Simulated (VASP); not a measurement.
# TiTe2 (P-3m1) in VASP: relaxation of shape and atoms at fixed volume with PBE+D4

Aim: the relaxation of shape and atoms at fixed volume of TiTe2 with PBE+D4.

Everything below comes from runs of VASP 6.6.1. Logs are shortened: lines on timing, memory, paths and dates and some standing lists are left out, and cuts for length are marked.

### 1 The cell of the first run

Symmetry: P-3m1, No. 164, trigonal system. Conventional cell: a = 3.802 Å, b = 3.802 Å, c = 6.719 Å, α = 90.00°, β = 90.00°, γ = 120.00°. Within 3.9 Å of Ti (site symmetry -3m) lie 6 Te at 2.80 Å and 6 Ti at 3.80 Å. Te (site symmetry 3m) has 3 Ti at 2.80 Å and 12 Te at 3.80 to 4.11 Å within 4.2 Å.

### 2 Relaxation of shape and atoms at fixed volume, PBE+D4 (28.05 Å³/atom)

File INCAR:

```
PREC = Accurate ; ENCUT = 600
EDIFF = 1E-7 ; ISMEAR = 0
SIGMA = 0.1 ; LREAL = False
LASPH = True ; NELM = 100
ALGO = Fast ; ISIF = 4
LWAVE = False ; LCHARG = False
GGA = PE ; IVDW = 13
IBRION = 2 ; NSW = 50
EDIFFG = -0.01
```

File KPOINTS:

```
regular mesh
0
Gamma
  15 15 8
```

File POSCAR:

```
TiTe2
1.0
    3.8024929887      0.0000000000      0.0000000000
   -1.9012464943      3.2930555259      0.0000000000
    0.0000000000      0.0000000000      6.7192035656
Ti Te
1 2
Direct
    0.0000000000      0.0000000000      0.0000000000
    0.6666666667      0.3333333333      0.2587014274
    0.3333333333      0.6666666667      0.7412985726
```

Potentials or basis: VASP PAW PBE potentials, release 64 (Ti_sv, Te).

Launch:

```
$ cat potpaw_PBE.64/Ti_sv/POTCAR potpaw_PBE.64/Te/POTCAR > POTCAR
$ mpirun -np 1 vasp_std > vasp.out
```

OUTCAR:

```text
PREC = Accurate
   ENCUT = 600
   EDIFF = 1E-7
   ISMEAR = 0
   LREAL = False
   LASPH = True
   NELM = 100
   ISIF = 4
   GGA = PE
   IVDW = 13
   IBRION = 2
   NSW = 50
   EDIFFG = -0.01

 ion  position               nearest neighbor table
   1  0.000  0.000  0.000-   2 2.80   3 2.80   3 2.80   2 2.80   2 2.80   3 2.80
   2  0.667  0.333  0.259-   1 2.80   1 2.80   1 2.80
   3  0.333  0.667  0.741-   1 2.80   1 2.80   1 2.80

  LATTYP: Found a hexagonal cell.
 ALAT       =     3.8024929887
 C/A-ratio  =     1.7670521906

  Lattice vectors:

 A1 = (   3.8024929887,   0.0000000000,   0.0000000000)
 A2 = (  -1.9012464943,   3.2930555259,   0.0000000000)
 A3 = (   0.0000000000,   0.0000000000,   6.7192035656)

Analysis of symmetry for initial positions (statically):
=====================================================================
 Subroutine PRICEL returns:
 Original cell was already a primitive cell.

 Routine SETGRP: Setting up the symmetry group for a
 hexagonal supercell.

 Subroutine GETGRP returns: Found 12 space group operations
 (whereof 12 operations were pure point group operations)
 out of a pool of 24 trial point group operations.

The static configuration has the point symmetry D_3d.

Analysis of symmetry for dynamics (positions and initial velocities):
=====================================================================
 Subroutine PRICEL returns:
 Original cell was already a primitive cell.

 Routine SETGRP: Setting up the symmetry group for a
 hexagonal supercell.

 Subroutine GETGRP returns: Found 12 space group operations
 (whereof 12 operations were pure point group operations)
 out of a pool of 24 trial point group operations.

The dynamic configuration has the point symmetry D_3d.

 Subroutine INISYM returns: Found 12 space group operations
 (whereof 12 operations are pure point group operations),
 and found     1 'primitive' translations

----------------------------------------------------------------------------------------

                                     Primitive cell

  volume of cell :      84.1367

  direct lattice vectors                    reciprocal lattice vectors
     3.802492989  0.000000000  0.000000000     0.262985363  0.151834670  0.000000000
    -1.901246494  3.293055526  0.000000000     0.000000000  0.303669341  0.000000000
     0.000000000  0.000000000  6.719203566     0.000000000  0.000000000  0.148827162

  length of vectors
     3.802492989  3.802492989  6.719203566     0.303669341  0.303669341  0.148827162

  position of ions in fractional coordinates (direct lattice)
     0.000000000  0.000000000  0.000000000
     0.666666667  0.333333333  0.258701427
     0.333333333  0.666666667  0.741298573

  ion indices of the primitive-cell ions
   primitive index   ion index
                 1           1
                 2           2
                 3           3

----------------------------------------------------------------------------------------

 KPOINTS: regular mesh

Automatic generation of k-mesh.
 Grid dimensions read from file:
 generate k-points for:   15   15    8

 Generating k-lattice:

  Cartesian coordinates                     Fractional coordinates (reciprocal lattice)
     0.017532358  0.010122311  0.000000000     0.066666667  0.000000000  0.000000000
     0.000000000  0.020244623  0.000000000     0.000000000  0.066666667  0.000000000
     0.000000000  0.000000000  0.018603395     0.000000000  0.000000000  0.125000000

  Length of vectors
     0.020244623  0.020244623  0.018603395

  Shift w.r.t. Gamma in fractional coordinates (k-lattice)
     0.000000000  0.000000000  0.000000000

 Subroutine IBZKPT returns following result:
 ===========================================

 Found    192 irreducible k-points:

 Following reciprocal coordinates:
            Coordinates               Weight
  0.000000  0.000000  0.000000      1.000000
  0.066667  0.000000  0.000000      6.000000
  0.133333  0.000000  0.000000      6.000000
  0.200000  0.000000  0.000000      6.000000
  0.266667  0.000000  0.000000      6.000000
  0.333333  0.000000  0.000000      6.000000
[... 16 lines left out ...]
  0.333333  0.200000  0.000000     12.000000
  0.400000  0.200000  0.000000      6.000000
 [... further k-points ...]
   k-points           NKPTS =    192   k-points in BZ     NKDIM =    192   number of bands    NBANDS=     16
   number of dos      NEDOS =    301   number of ions     NIONS =      3
   total plane-waves  NPLWV =  48600
   dimension x,y,z NGX =    30 NGY =   30 NGZ =   54
   dimension x,y,z NGXF=    60 NGYF=   60 NGZF=  108
   ions per type =               1   2
   NGX,Y,Z   is equivalent  to a cutoff of  13.12, 13.12, 13.36 a.u.
   NGXF,Y,Z  is equivalent  to a cutoff of  26.23, 26.23, 26.72 a.u.
 SYSTEM =  unknown system
   PREC   = accura    normal or accurate (medium, high low for compatibility)
   ISTART =      0    job   : 0-new  1-cont  2-samecut
   ICHARG =      2    charge: 1-file 2-atom 10-const
   ISPIN  =      1    spin polarized calculation?
   LNONCOLLINEAR =      F non collinear calculations
   LSORBIT =      F    spin-orbit coupling
   LASPH  =      T    aspherical Exc in radial PAW
   ENCUT  =  600.0 eV  44.10 Ry    6.64 a.u.   7.59  7.59 13.42*2*pi/ulx,y,z
   NELM   =    100;   NELMIN=  2; NELMDL= -5     # of ELM steps
   EDIFF  = 0.1E-06   stopping-criterion for ELM
   LREAL  =      F    real-space projection
   EDIFFG = -.1E-01   stopping-criterion for IOM
   NSW    =     50    number of steps for IOM
   IBRION =      2    ionic relax: 0-MD 1-quasi-New 2-CG
   NFREE  =      1    steps in history (QN), initial steepest desc. (CG)
   ISIF   =      4    stress and relaxation
   ISYM   =      2    0-nonsym 1-usesym 2-fastsym
   POTIM  = 0.5000    time-step for ionic-motion
   TEBEG  =    0.0;   TEEND  =   0.0 temperature during run
   PSTRESS=    0.0 pullay stress
   NELECT =      24.0000    total number of electrons
   NUPDOWN=      -1.0000    fix difference up-down
   EMIN   =  10.00;   EMAX   =-10.00  energy-range for DOS
   EFERMI =   0.00;   METHOD = LEGACY
   ISMEAR =     0;   SIGMA  =   0.10  broadening in eV -4-tet -1-fermi 0-gaus
   EFERMI_NEDOS =   21; number of points for ismear=-14 and -15
   IALGO  =     68    algorithm
   IMIX   =      4    mixing-type and parameters
     AMIX     =   0.40;   BMIX     =  1.00
     AMIX_MAG =   1.60;   BMIX_MAG =  1.00
  volume/ion in A,a.u.               =      28.05       189.26
  Fermi-wavevector in a.u.,A,eV,Ry     =   1.077664  2.036490 15.801266  1.161360
  Thomas-Fermi vector in A             =   2.213582
   LORBIT       =      0    0 simple, 1 ext, 2 COOP (PROOUT), +10 PAW based schemes
   GGA     = PE    functional components
   LHFCALC =     F    Hartree Fock is set to
   AEXX    =    0.0000 exact exchange contribution
   IVDW    =    13    specifies the selected vdW correction
   LEPSILON=     F    determine dielectric tensor
   LRPA    =     F    only Hartree local field effects (RPA)
 conjugate gradient relaxation of ions
 non-spin polarized calculation
 RMM-DIIS sequential band-by-band and
 Gauss-broadening in eV      SIGMA  =   0.10
  energy-cutoff  :      600.00
  volume of cell :       84.14
 maximum number of plane-waves:      2853
   NGX = 15   NGY = 15   NGZ = 27

--------------------------------------- Ionic step        1  -------------------------------------------

 number of electron      23.9999999 magnetization

 Free energy of the ion-electron system (eV)
  ---------------------------------------------------
  ext. energy  EPLUGINS =         0.00000000
  ---------------------------------------------------
  free energy    TOTEN  =       -16.21229589 eV

  energy without entropy =      -16.20486759  energy(sigma->0) =      -16.20858174

------------------------ aborting loop because EDIFF is reached ----------------------------------------

  DFT-D4 for vdW energy calculation

  Edisp (eV):   -1.20325

  FORCE on cell =-STRESS in cart. coord.  units (eV):
  Direction    XX          YY          ZZ          XY          YZ          ZX
  --------------------------------------------------------------------------------------
  -------------------------------------------------------------------------------------
  Total      -1.71819    -1.71819    -1.73553    -0.00000     0.00000     0.00000
  in kB     -32.71872   -32.71872   -33.04888    -0.00000     0.00000     0.00000
  external pressure =      -32.83 kB  Pullay stress =        0.00 kB
[... 145 lines left out ...]
  energy  without entropy=      -17.4157370909  energy(sigma->0) =      -17.41937774

--------------------------------------- Ionic step        5  -------------------------------------------

 number of electron      24.0000004 magnetization

 Free energy of the ion-electron system (eV)
  ---------------------------------------------------
  ext. energy  EPLUGINS =         0.00000000
  ---------------------------------------------------
  free energy    TOTEN  =       -16.22128298 eV

  energy without entropy =      -16.21385255  energy(sigma->0) =      -16.21756777

 E-fermi :   6.2810     XC(G=0):  -9.5985

 val. band max:        6.2733281354   @ k =   0.3333   0.0000   0.5000
 cond. band min:       6.2833442537   @ k =   0.0667   0.0000   0.5000
 fundamental gap:      0.0100161183
 Fermi energy:         6.2810453274

 k-point     1 :       0.0000    0.0000    0.0000
  band No.  band energies     occupation
      1     -51.2553      2.00000
      2     -27.5086      2.00000
      3     -27.5086      2.00000
      4     -27.4684      2.00000
      5      -5.9529      2.00000
      6      -4.7191      2.00000
[... 8 lines left out ...]
     15       7.3422      0.00000
     16       9.4042      0.00000
[... 420 lines left out ...]
  band No.  band energies     occupation
      1     -51.2521      2.00000
      2     -27.5443      2.00000
      3     -27.5268      2.00000
      4     -27.4583      2.00000
      5      -4.1396      2.00000
      6      -4.0439      2.00000
[... 8 lines left out ...]
     15       7.6357      0.00000
     16       8.4074      0.00000

 [... further k-points ...]

------------------------ aborting loop because EDIFF is reached ----------------------------------------

  DFT-D4 for vdW energy calculation

  Edisp (eV):   -1.20287

  FORCE on cell =-STRESS in cart. coord.  units (eV):
  Direction    XX          YY          ZZ          XY          YZ          ZX
  --------------------------------------------------------------------------------------
  -------------------------------------------------------------------------------------
  Total      -1.11725    -1.11725    -1.08741    -0.00000     0.00000    -0.00000
  in kB     -21.27536   -21.27536   -20.70714    -0.00000     0.00000    -0.00000
  external pressure =      -21.09 kB  Pullay stress =        0.00 kB
[... 18 lines left out ...]
  FREE ENERGIE OF THE ION-ELECTRON SYSTEM (eV)
  ---------------------------------------------------
  free  energy   TOTEN  =       -17.4241560370 eV

  energy  without entropy=      -17.4167256043  energy(sigma->0) =      -17.42044082

 reached required accuracy - stopping structural energy minimisation
```

It took 27 min on 1 thread of Oxide Virtual Turin-like, shared host; peak memory 0.46 GiB.

What came out:

| Item | Value |
| --- | --- |
| Free energy | -17.4242 eV |
| Energy gained by relaxing | 2.9 meV/atom |
| Ionic steps | 5 |
| Pressure after relaxing | -2.1 GPa |
| Largest force after relaxing | 0.006 eV/Å |
| Band gap on the k mesh | zero (bands 12 and 13 overlap by 0.63 eV) |
| Dispersion energy per atom | -0.401 eV |

Forces in eV/Å, atoms in the order of the input:
```
Ti   0.000  0.000  0.000
Te   0.000  0.000  0.006
Te   0.000  0.000 -0.006
```

The path:
```
step  energy change (eV)  largest force (eV/Å)  pressure (GPa)  volume (Å³)
   1              0.0000                0.2319           -3.28        84.14
   2             -0.0041                0.1355           -2.94        84.14
   3             -0.0062                0.0007           -2.43        84.14
   4             -0.0075                0.0016           -2.33        84.14
   5             -0.0086                0.0058           -2.11        84.14
```

Final structure:
```cif
data_structure
_symmetry_space_group_name_H-M 'P 1'
_symmetry_Int_Tables_number 1
_cell_length_a 3.7767
_cell_length_b 3.7767
_cell_length_c 6.8113
_cell_angle_alpha 90.000
_cell_angle_beta 90.000
_cell_angle_gamma 120.000
_cell_volume 84.14
loop_
_atom_site_label
_atom_site_type_symbol
_atom_site_fract_x
_atom_site_fract_y
_atom_site_fract_z
_atom_site_occupancy
Ti1 Ti 0.00000 0.00000 0.00000 1
Te1 Te 0.66667 0.33333 0.25310 1
Te2 Te 0.33333 0.66667 0.74690 1
```

Levels at points of the mesh, in eV from the Fermi level:
| k point | band 10 | band 11 | band 12 | band 13 | band 14 | band 15 |
| --- | --- | --- | --- | --- | --- | --- |
| (0.00, 0.00, 0.00) | 0.10 | 0.30 | 0.37 | 0.37 | 1.06 | 1.06 |
| (0.00, 0.00, 0.50) | -1.58 | 0.37 | 0.37 | 0.87 | 0.87 | 0.88 |

Caveat: spin-orbit coupling is left out, which moves the levels of the heavy elements.
